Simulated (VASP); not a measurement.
# ThAs (P-6m2) in VASP: notebook

Runs on ThAs. Level: LDA. Tasks: single point, relaxation of shape and atoms at fixed volume.

Program: VASP 6.6.1. These are calculated values, not measurements. Logs are shortened: lines on timing, memory, paths and dates and some standing lists are left out, and cuts for length are marked.

## Step 1: The cell of the first run

The structure is hexagonal, space group P-6m2 (No. 187). Conventional cell: a = 4.144 Å, b = 4.144 Å, c = 4.044 Å, α = 90.00°, β = 90.00°, γ = 120.00°. Within 4.2 Å of Th (site symmetry -6m2) lie 6 As at 3.13 Å and 8 Th at 4.04 to 4.14 Å. As (site symmetry -6m2) has 6 Th at 3.13 Å and 8 As at 4.04 to 4.14 Å within 4.2 Å.

## Step 2: Single point, LDA

File INCAR:

```
  ALGO = Normal
  EDIFF = 1E-7
  ENCUT = 520
  ISIF = 2
  ISMEAR = 0
  LASPH = T
  LCHARG = F
  LREAL = F
  LWAVE = F
  NBANDS = 16
  NELM = 100
  PREC = Accurate
  SIGMA = 0.05
```

File KPOINTS:

```
k-points
0
Gamma
  6 6 6
```

File POSCAR:

```
ThAs
1.0
    4.1439397453      0.0000000000      0.0000000000
   -2.0719698727      3.5887570912      0.0000000000
    0.0000000000      0.0000000000      4.0442798836
Th As
1 1
Direct
    0.0000000000      0.0000000000      0.0000000000
    0.6666666667      0.3333333333      0.5000000000
```

Potentials or basis: VASP PAW LDA potentials, release 64 (Th, As).

Command:

```bash
> cat potpaw_LDA.64/Th/POTCAR potpaw_LDA.64/As/POTCAR > POTCAR
> mpirun -np 1 vasp_std > vasp.out
```

OUTCAR:

```text
EDIFF = 1E-7
   ENCUT = 520
   ISIF = 2
   ISMEAR = 0
   LASPH = T
   LREAL = F
   NELM = 100
   PREC = Accurate

 ion  position               nearest neighbor table
   1  0.000  0.000  0.000-   2 3.13   2 3.13   2 3.13   2 3.13   2 3.13   2 3.13
   2  0.667  0.333  0.500-   1 3.13   1 3.13   1 3.13   1 3.13   1 3.13   1 3.13

  LATTYP: Found a hexagonal cell.
 ALAT       =     4.1439397453
 C/A-ratio  =     0.9759504559

  Lattice vectors:

 A1 = (   4.1439397453,   0.0000000000,   0.0000000000)
 A2 = (  -2.0719698727,   3.5887570912,   0.0000000000)
 A3 = (   0.0000000000,   0.0000000000,   4.0442798836)

Analysis of symmetry for initial positions (statically):
=====================================================================
 Subroutine PRICEL returns:
 Original cell was already a primitive cell.

 Routine SETGRP: Setting up the symmetry group for a
 hexagonal supercell.

 Subroutine GETGRP returns: Found 12 space group operations
 (whereof 12 operations were pure point group operations)
 out of a pool of 24 trial point group operations.

The static configuration has the point symmetry D_3h.

Analysis of symmetry for dynamics (positions and initial velocities):
=====================================================================
 Subroutine PRICEL returns:
 Original cell was already a primitive cell.

 Routine SETGRP: Setting up the symmetry group for a
 hexagonal supercell.

 Subroutine GETGRP returns: Found 12 space group operations
 (whereof 12 operations were pure point group operations)
 out of a pool of 24 trial point group operations.

The dynamic configuration has the point symmetry D_3h.

 Subroutine INISYM returns: Found 12 space group operations
 (whereof 12 operations are pure point group operations),
 and found     1 'primitive' translations

----------------------------------------------------------------------------------------

                                     Primitive cell

  volume of cell :      60.1449

  direct lattice vectors                    reciprocal lattice vectors
     4.143939745  0.000000000  0.000000000     0.241316250  0.139324002  0.000000000
    -2.071969873  3.588757091  0.000000000     0.000000000  0.278648004  0.000000000
     0.000000000  0.000000000  4.044279884     0.000000000  0.000000000  0.247262808

  length of vectors
     4.143939745  4.143939745  4.044279884     0.278648004  0.278648004  0.247262808

  position of ions in fractional coordinates (direct lattice)
     0.000000000  0.000000000  0.000000000
     0.666666667  0.333333333  0.500000000

  ion indices of the primitive-cell ions
   primitive index   ion index
                 1           1
                 2           2

----------------------------------------------------------------------------------------

 KPOINTS: k-points

Automatic generation of k-mesh.
 Grid dimensions read from file:
 generate k-points for:    6    6    6

 Generating k-lattice:

  Cartesian coordinates                     Fractional coordinates (reciprocal lattice)
     0.040219375  0.023220667  0.000000000     0.166666667  0.000000000  0.000000000
     0.000000000  0.046441334  0.000000000     0.000000000  0.166666667  0.000000000
     0.000000000  0.000000000  0.041210468     0.000000000  0.000000000  0.166666667

  Length of vectors
     0.046441334  0.046441334  0.041210468

  Shift w.r.t. Gamma in fractional coordinates (k-lattice)
     0.000000000  0.000000000  0.000000000

 Subroutine IBZKPT returns following result:
 ===========================================

 Found     28 irreducible k-points:

 Following reciprocal coordinates:
            Coordinates               Weight
  0.000000  0.000000  0.000000      1.000000
  0.166667  0.000000  0.000000      6.000000
  0.333333  0.000000  0.000000      6.000000
  0.500000  0.000000  0.000000      3.000000
  0.166667  0.166667  0.000000      6.000000
  0.333333  0.166667  0.000000     12.000000
[... 16 lines left out ...]
  0.166667  0.000000  0.500000      6.000000
  0.333333  0.000000  0.500000      6.000000
 [... further k-points ...]
   k-points           NKPTS =     28   k-points in BZ     NKDIM =     28   number of bands    NBANDS=     16
   number of dos      NEDOS =    301   number of ions     NIONS =      2
   total plane-waves  NPLWV =  30720
   dimension x,y,z NGX =    32 NGY =   32 NGZ =   30
   dimension x,y,z NGXF=    64 NGYF=   64 NGZF=   60
   ions per type =               1   1
   NGX,Y,Z   is equivalent  to a cutoff of  12.84, 12.84, 12.33 a.u.
   NGXF,Y,Z  is equivalent  to a cutoff of  25.68, 25.68, 24.66 a.u.
 SYSTEM =  unknown system
   PREC   = accura    normal or accurate (medium, high low for compatibility)
   ISTART =      0    job   : 0-new  1-cont  2-samecut
   ICHARG =      2    charge: 1-file 2-atom 10-const
   ISPIN  =      1    spin polarized calculation?
   LNONCOLLINEAR =      F non collinear calculations
   LSORBIT =      F    spin-orbit coupling
   LASPH  =      T    aspherical Exc in radial PAW
   ENCUT  =  520.0 eV  38.22 Ry    6.18 a.u.   7.70  7.70  7.52*2*pi/ulx,y,z
   NELM   =    100;   NELMIN=  2; NELMDL= -5     # of ELM steps
   EDIFF  = 0.1E-06   stopping-criterion for ELM
   LREAL  =      F    real-space projection
   EDIFFG = 0.1E-05   stopping-criterion for IOM
   NSW    =      0    number of steps for IOM
   IBRION =     -1    ionic relax: 0-MD 1-quasi-New 2-CG
   NFREE  =      0    steps in history (QN), initial steepest desc. (CG)
   ISIF   =      2    stress and relaxation
   ISYM   =      2    0-nonsym 1-usesym 2-fastsym
   POTIM  = 0.5000    time-step for ionic-motion
   TEBEG  =    0.0;   TEEND  =   0.0 temperature during run
   PSTRESS=    0.0 pullay stress
   NELECT =      17.0000    total number of electrons
   NUPDOWN=      -1.0000    fix difference up-down
   EMIN   =  10.00;   EMAX   =-10.00  energy-range for DOS
[... 5 lines left out ...]
     AMIX     =   0.40;   BMIX     =  1.00
     AMIX_MAG =   1.60;   BMIX_MAG =  1.00
  volume/ion in A,a.u.               =      30.07       202.94
  Fermi-wavevector in a.u.,A,eV,Ry     =   1.074381  2.030285 15.705125  1.154294
  Thomas-Fermi vector in A             =   2.210207
   LORBIT       =      0    0 simple, 1 ext, 2 COOP (PROOUT), +10 PAW based schemes
   GGA     = CA    functional components
   LHFCALC =     F    Hartree Fock is set to
   AEXX    =    0.0000 exact exchange contribution
   IVDW    =     0    specifies the selected vdW correction
   LEPSILON=     F    determine dielectric tensor
   LRPA    =     F    only Hartree local field effects (RPA)
 non-spin polarized calculation
 Gauss-broadening in eV      SIGMA  =   0.05
  energy-cutoff  :      520.00
  volume of cell :       60.14
 maximum number of plane-waves:      1641
 NGX is ok and might be reduce to    32
   NGX = 15   NGY = 15   NGZ = 15

 number of electron      17.0000001 magnetization

 Free energy of the ion-electron system (eV)
  ---------------------------------------------------
  ext. energy  EPLUGINS =         0.00000000
  ---------------------------------------------------
  free energy    TOTEN  =       -15.55561913 eV

  energy without entropy =      -15.54977491  energy(sigma->0) =      -15.55269702

 E-fermi :   5.5078     XC(G=0): -10.1409

 val. band max:        5.4815016602   @ k =   0.1667   0.1667   0.3333
 cond. band min:       5.5191475044   @ k =   0.3333   0.0000   0.5000
 fundamental gap:      0.0376458442
 Fermi energy:         5.5078087946

 k-point     1 :       0.0000    0.0000    0.0000
  band No.  band energies     occupation
      1     -34.4234      2.00000
      2     -12.1336      2.00000
      3     -12.1336      2.00000
      4     -12.1017      2.00000
      5      -5.4393      2.00000
      6       3.9020      2.00000
[... 8 lines left out ...]
     15       7.6783      0.00000
     16       8.2091      0.00000

 k-point     2 :       0.1667    0.0000    0.0000
  band No.  band energies     occupation
      1     -34.4174      2.00000
      2     -12.3057      2.00000
      3     -12.1680      2.00000
      4     -12.0787      2.00000
      5      -5.1528      2.00000
      6       2.9745      2.00000
[... 8 lines left out ...]
     15       7.7233      0.00000
     16       8.0362      0.00000

 k-point     3 :       0.3333    0.0000    0.0000
  band No.  band energies     occupation
      1     -34.4055      2.00000
      2     -12.6194      2.00000
      3     -12.2354      2.00000
      4     -12.0322      2.00000
      5      -4.5821      2.00000
      6       1.9496      2.00000
[... 8 lines left out ...]
     15       7.7485      0.00000
     16       7.9601      0.00000

 k-point     4 :       0.5000    0.0000    0.0000
  band No.  band energies     occupation
      1     -34.3996      2.00000
      2     -12.7640      2.00000
      3     -12.2686      2.00000
      4     -12.0087      2.00000
      5      -4.2904      2.00000
      6       1.5659      2.00000
[... 8 lines left out ...]
     15       7.6596      0.00000
     16       8.1956      0.00000
[... 324 lines left out ...]
 k-point    22 :       0.0000    0.0000    0.5000
  band No.  band energies     occupation
      1     -34.4067      2.00000
      2     -12.7167      2.00000
      3     -12.0822      2.00000
      4     -12.0822      2.00000
      5      -3.9792      2.00000
      6       0.7245      2.00000
[... 8 lines left out ...]
     15       7.6325      0.00000
     16       7.6325      0.00000

 k-point    23 :       0.1667    0.0000    0.5000
  band No.  band energies     occupation
      1     -34.4010      2.00000
      2     -12.6629      2.00000
      3     -12.2241      2.00000
      4     -12.1131      2.00000
      5      -4.1227      2.00000
      6       1.2015      2.00000
[... 8 lines left out ...]
     15       7.5710      0.00000
     16       7.6212      0.00000

 k-point    24 :       0.3333    0.0000    0.5000
  band No.  band energies     occupation
      1     -34.3894      2.00000
      2     -12.5513      2.00000
      3     -12.4911      2.00000
      4     -12.1737      2.00000
      5      -4.4063      2.00000
      6       1.9927      2.00000
[... 8 lines left out ...]
     15       7.5078      0.00000
     16       7.6079      0.00000

 [... further k-points ...]

------------------------ aborting loop because EDIFF is reached ----------------------------------------

  FORCE on cell =-STRESS in cart. coord.  units (eV):
  Direction    XX          YY          ZZ          XY          YZ          ZX
  --------------------------------------------------------------------------------------
  -------------------------------------------------------------------------------------
  Total       -3.6101456     -3.6101456     -5.0234125      0.0000000     -0.0000000     -0.0000000
  in kB      -96.1693328    -96.1693328   -133.8168250      0.0000000     -0.0000000     -0.0000000
  external PRESSURE =    -108.7184969 kB  Pullay stress =       0.0000000 kB

 VOLUME and BASIS-vectors are now :
 -----------------------------------------------------------------------------
  energy-cutoff  :      520.00
  volume of cell :       60.14
      direct lattice vectors                 reciprocal lattice vectors
     4.143939745  0.000000000  0.000000000     0.241316250  0.139324002  0.000000000
    -2.071969873  3.588757091  0.000000000     0.000000000  0.278648004  0.000000000
     0.000000000  0.000000000  4.044279884     0.000000000  0.000000000  0.247262808

 POSITION                                       TOTAL-FORCE (eV/Angst)
 -----------------------------------------------------------------------------------
      0.00000      0.00000      0.00000        -0.000000      0.000000      0.000000
      2.07197      1.19625      2.02214         0.000000      0.000000      0.000000
 -----------------------------------------------------------------------------------
    total drift:                               -0.000000      0.000000      0.000000

  FREE ENERGIE OF THE ION-ELECTRON SYSTEM (eV)
  ---------------------------------------------------
  free  energy   TOTEN  =       -15.5556191256 eV

  energy  without entropy=      -15.5497749101  energy(sigma->0) =      -15.55269702
```

Run time: 24 s. Hardware: 1 thread of Intel Xeon Platinum 8259CL at 2.50GHz (Skylake/Cascade Lake), shared host; peak memory 0.18 GiB.

What came out:

```
Free energy            : -15.5556 eV
Pressure               : -10.9 GPa
Band gap on the k mesh : zero (an odd number of electrons rules out a gap without spin polarisation)
```

Caveat: the cell stands under tension; spin-orbit coupling is left out, which moves the levels of the heavy elements; an odd number of electrons without spin polarisation forces a metal; a magnetic or distorted state may lie lower.

## Step 3: Single point, LDA

This run uses another cell than the first one, of 26.00 Å³/atom.

File INCAR:

```
SYSTEM = ThAs
  PREC = Accurate
  ENCUT = 520
  EDIFF = 1E-7
  ISMEAR = 0
  SIGMA = 0.05
  LREAL = .FALSE.
  LASPH = .TRUE.
  NELM = 100
  ALGO = Normal
  ISIF = 2
  LWAVE = .FALSE.
  LCHARG = .TRUE.
  GGA = CA
  LELF = .TRUE.
  LVHAR = .TRUE.
  NBANDS = 16
```

File KPOINTS:

```
Automatic mesh
0
G
  10 10 8
  0 0 0
```

File POSCAR:

```
ThAs
1.0
    3.9587664290      0.0000000000      0.0000000000
   -1.9793832145      3.4283922952      0.0000000000
    0.0000000000      0.0000000000      3.8316396906
Th As
1 1
Direct
    0.0000000000      0.0000000000      0.0000000000
    0.6666666667      0.3333333333      0.5000000000
```

Potentials or basis: VASP PAW LDA potentials, release 64 (Th, As).

Command:

```bash
> cat potpaw_LDA.64/Th/POTCAR potpaw_LDA.64/As/POTCAR > POTCAR
> mpirun -np 1 vasp_std > vasp.out
```

OUTCAR:

```text
SYSTEM = ThAs
   PREC = Accurate
   ENCUT = 520
   EDIFF = 1E-7
   ISMEAR = 0
   LREAL = .FALSE.
   LASPH = .TRUE.
   NELM = 100
   ISIF = 2
   GGA = CA

 ion  position               nearest neighbor table
   1  0.000  0.000  0.000-   2 2.98   2 2.98   2 2.98   2 2.98   2 2.98   2 2.98
   2  0.667  0.333  0.500-   1 2.98   1 2.98   1 2.98   1 2.98   1 2.98   1 2.98

  LATTYP: Found a hexagonal cell.
 ALAT       =     3.9587664290
 C/A-ratio  =     0.9678872849

  Lattice vectors:

 A1 = (   3.9587664290,   0.0000000000,   0.0000000000)
 A2 = (  -1.9793832145,   3.4283922952,   0.0000000000)
 A3 = (   0.0000000000,   0.0000000000,   3.8316396906)

Analysis of symmetry for initial positions (statically):
=====================================================================
 Subroutine PRICEL returns:
 Original cell was already a primitive cell.

 Routine SETGRP: Setting up the symmetry group for a
 hexagonal supercell.

 Subroutine GETGRP returns: Found 12 space group operations
 (whereof 12 operations were pure point group operations)
 out of a pool of 24 trial point group operations.

The static configuration has the point symmetry D_3h.
[... 161 lines left out ...]

 E-fermi :   6.7663     XC(G=0): -10.7678

 val. band max:        6.7636310225   @ k =   0.3000   0.0000   0.3750
 cond. band min:       6.7853701159   @ k =   0.4000   0.2000   0.1250
 fundamental gap:      0.0217390933
 Fermi energy:         6.7662820082

 k-point     1 :       0.0000    0.0000    0.0000
  band No.  band energies     occupation
      1     -32.6881      2.00000
      2     -10.4272      2.00000
      3     -10.4085      2.00000
      4     -10.4085      2.00000
      5      -4.6734      2.00000
      6       4.9185      2.00000
[... 433 lines left out ...]
      3     -10.6731      2.00000
      4     -10.3997      2.00000
      5      -3.0916      2.00000
      6       2.6213      2.00000
[... 8 lines left out ...]
     15       9.4334      0.00000
     16       9.7195      0.00000

 [... further k-points ...]

------------------------ aborting loop because EDIFF is reached ----------------------------------------

  FORCE on cell =-STRESS in cart. coord.  units (eV):
  Direction    XX          YY          ZZ          XY          YZ          ZX
  --------------------------------------------------------------------------------------
  -------------------------------------------------------------------------------------
  Total        0.1160280      0.1160280      0.1408708      0.0000000      0.0000000     -0.0000000
  in kB        3.5746900      3.5746900      4.3400683      0.0000000      0.0000000     -0.0000000
  external PRESSURE =       3.8298161 kB  Pullay stress =       0.0000000 kB

 VOLUME and BASIS-vectors are now :
 -----------------------------------------------------------------------------
  energy-cutoff  :      520.00
  volume of cell :       52.00
      direct lattice vectors                 reciprocal lattice vectors
     3.958766429  0.000000000  0.000000000     0.252603941  0.145840953  0.000000000
    -1.979383215  3.428392295  0.000000000     0.000000000  0.291681906  0.000000000
     0.000000000  0.000000000  3.831639691     0.000000000  0.000000000  0.260984874

 POSITION                                       TOTAL-FORCE (eV/Angst)
 -----------------------------------------------------------------------------------
      0.00000      0.00000      0.00000        -0.000000      0.000000      0.000000
      1.97938      1.14280      1.91582         0.000000     -0.000000      0.000000
 -----------------------------------------------------------------------------------
    total drift:                               -0.000000      0.000000      0.000000

  FREE ENERGIE OF THE ION-ELECTRON SYSTEM (eV)
  ---------------------------------------------------
  free  energy   TOTEN  =       -15.8723065620 eV

  energy  without entropy=      -15.8689777724  energy(sigma->0) =      -15.87064217
```

OSZICAR:

```text
N       E                     dE             d eps       ncg     rms          rms(c)
DAV:   1     0.119195000874E+03    0.11920E+03   -0.70915E+03  2240   0.964E+02
DAV:   2    -0.471029657624E+01   -0.12391E+03   -0.11702E+03  2520   0.200E+02
DAV:   3    -0.167288087217E+02   -0.12019E+02   -0.11699E+02  3208   0.679E+01
DAV:   4    -0.173265062486E+02   -0.59770E+00   -0.59683E+00  3448   0.135E+01
DAV:   5    -0.173328634651E+02   -0.63572E-02   -0.63550E-02  3352   0.103E+00    0.299E+01
DAV:   6    -0.159800136022E+02    0.13528E+01   -0.38250E+00  3120   0.927E+00    0.223E+01
DAV:   7    -0.159342654701E+02    0.45748E-01   -0.22361E+00  3616   0.773E+00    0.802E+00
DAV:   8    -0.158966452183E+02    0.37620E-01   -0.98557E-01  3320   0.515E+00    0.743E-01
DAV:   9    -0.158733482294E+02    0.23297E-01   -0.19594E-01  3280   0.222E+00    0.353E-01
DAV:  10    -0.158723073368E+02    0.10409E-02   -0.69173E-03  3256   0.581E-01    0.454E-01
DAV:  11    -0.158723125329E+02   -0.51961E-05   -0.60914E-04  3368   0.140E-01    0.119E-01
DAV:  12    -0.158723067615E+02    0.57714E-05   -0.52786E-05  3384   0.502E-02    0.923E-02
DAV:  13    -0.158723066808E+02    0.80694E-07   -0.12003E-06  3176   0.715E-03    0.209E-02
DAV:  14    -0.158723065723E+02    0.10848E-06   -0.38094E-07  3016   0.308E-03    0.542E-03
DAV:  15    -0.158723065620E+02    0.10331E-07   -0.34258E-08  1304   0.123E-03
   1 F= -.15872307E+02 E0= -.15870642E+02  d E =-.332879E-02
```

stdout:

```text
POSCAR found type information on POSCAR ThAs
 POSCAR found :  2 types and       2 ions
 scaLAPACK will be used
 LDA part: xc-table for (Slater(with rela. corr.)+CA(PZ))
 , standard interpolation
 POSCAR, INCAR and KPOINTS ok, starting setup
 FFT: planning ... GRIDC
 FFT: planning ... GRID_SOFT
 FFT: planning ... GRID
 WAVECAR not read
 entering main loop
```

It took 54 s on 1 thread of Intel Xeon Platinum 8259CL at 2.50GHz (Skylake/Cascade Lake), shared host; peak memory 0.21 GiB.

What came out:

* Free energy: -15.8723 eV
* Pressure: 0.4 GPa
* Band gap on the k mesh: zero (an odd number of electrons rules out a gap without spin polarisation)

Caveat: spin-orbit coupling is left out, which moves the levels of the heavy elements; an odd number of electrons without spin polarisation forces a metal; a magnetic or distorted state may lie lower.

[end of part 1 of 2]

The gap in the log of VASP goes by the Fermi energy; the results here count the filled bands.